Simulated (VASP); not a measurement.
Crystal: RbRe3.

```xyz
4
Lattice="0.0000 4.0600 4.0600 4.0600 0.0000 4.0600 4.0600 4.0600 0.0000" Properties=species:S:1:pos:R:3 pbc="T T T"
Rb    0.0000    0.0000    0.0000
Re    4.0600    4.0600    4.0600
Re    2.0300    2.0300    2.0300
Re    6.0900    6.0900    6.0900
```

| Property | Result |
| --- | --- |
| Program | VASP 6.6.1 |
| Task | relaxation of cell and atoms |
| Functional | PBE |
| Dispersion | D3(BJ) |
| Potentials or basis | VASP PAW PBE potentials, release 64 (Rb_sv, Re) |
| Cutoff | 600 eV |
| k mesh | 5 × 5 × 5 |
| Occupations | gaussian, width 0.1 eV |
| Spin | no spin polarisation |

At the start: pressure -24.7 GPa; volume 33.46 Å³/atom.

Where does the relaxation end?

Over 7 steps the energy falls by 2461.4 meV/atom and the volume is 16.73 Å³/atom (-50.0 %); space group Fm-3m (No. 225, to 0.1 Å) before and after.

Step by step:
| step | energy change (eV) | largest force (eV/Å) | pressure (GPa) | volume (Å³) |
| --- | --- | --- | --- | --- |
| 1 | 0.0000 | 0.0000 | -24.70 | 133.85 |
| 2 | -8.5154 | 0.0000 | 48.71 | 56.71 |
| 3 | -9.8055 | 0.0000 | -5.84 | 69.06 |
| 4 | -9.8435 | 0.0000 | -1.36 | 67.40 |
| 5 | -9.8424 | 0.0000 | 1.74 | 66.37 |
| 6 | -9.8340 | 0.0000 | -3.21 | 68.06 |
| 7 | -9.8455 | 0.0000 | -0.01 | 66.94 |

Final structure:
```xyz
4
Lattice="0.0000 3.2226 3.2226 3.2226 0.0000 3.2226 3.2226 3.2226 0.0000" Properties=species:S:1:pos:R:3 pbc="T T T"
Rb    0.0000    0.0000    0.0000
Re    3.2226    3.2226    3.2226
Re    1.6113    1.6113    1.6113
Re    4.8339    4.8339    4.8339
```

Caveat: the volume moved by over 15 % at a fixed basis, so the end points are rough.

The PBE+D3(BJ) cell relaxation behind this (4 atoms in its input) took 11 min of wall time on one MPI rank of Intel Xeon 8259CL. The command was `mpirun -np 1 vasp_std > vasp.out`. The host was shared, so the time is rough.
